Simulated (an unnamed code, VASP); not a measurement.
## Two plane-wave programs on LaF2

The input INCAR:

```
PREC = Accurate
ENCUT = 520
EDIFF = 1E-6
ISMEAR = 0
SIGMA = 0.05
LREAL = False
LASPH = True
NELM = 100
ALGO = Normal
ISIF = 2
LWAVE = False
LCHARG = False
GGA = PS
NBANDS = 20
```

File KPOINTS:

```
regular mesh
0
Gamma
  10 10 6
```

Contents of POSCAR:

```
LaF2
1.0
    3.5772404445      0.0000000000      0.0000000000
   -1.7886202223      3.0979811004      0.0000000000
    0.0000000000      0.0000000000      5.1473411983
La F
1 2
Direct
    0.0000000000      0.0000000000      0.0000000000
    0.3556969405      0.6666666667      0.2619082866
    0.6666666667      0.3333333333      0.7380917134
```

Input for the unnamed code:

```yaml
crystal:
  lattice:
    - [3.5772404445, 0.0, 0.0]
    - [-1.7886202223, 3.0979811004, 0.0]
    - [0.0, 0.0, 5.1473411983]
  atoms:
    - { symbol: La, position: [0.0, 0.0, 0.0] }
    - { symbol: F, position: [0.3556969405, 0.6666666667, 0.2619082866] }
    - { symbol: F, position: [0.6666666667, 0.3333333333, 0.7380917134] }
basis:
  ecutwfc: 420
  ecutrho_ratio: 4
kpoints:
  mp_grid: { grid: [10, 10, 6] }
hamiltonian:
  xc: pbesol
scf:
  occupations: { method: gaussian, width: 0.05 }
output:
  forces: true
  stress: true
  eigenvalues: true
```

Alike in both runs: task single point; functional PBEsol; k mesh 10 × 10 × 6; occupations gaussian, width 0.05 eV; no spin polarisation.

|  | VASP | unnamed code |
| --- | --- | --- |
| version | VASP 6.6.1 | unnamed code |
| potentials or method | VASP PAW PBE potentials, release 64 (La, F), cutoff 520 eV | scalar-relativistic, plane waves, PAW |
| valence electrons in the cell | 25 | 25 |

|  | VASP | unnamed code | unnamed code less VASP |
| --- | --- | --- | --- |
| gap on the k mesh at the Fermi level (eV) | none | none | - |
| pressure (GPa) | -0.1 | 0.1 | +0.26 |
| traceless stress, the component that is largest in VASP (GPa) | -0.73 | -0.73 | +0.001 |
| rms of the force components (eV/Å) | 0.098 | 0.097 | -0.0013 |

VASP's potentials were made for PBE, not for PBEsol. Atom by atom the forces differ by 0.002 eV/Å (rms over components). A gap of «none» marks a metal or a gap that the smearing closes.

Spin-orbit coupling is off throughout.
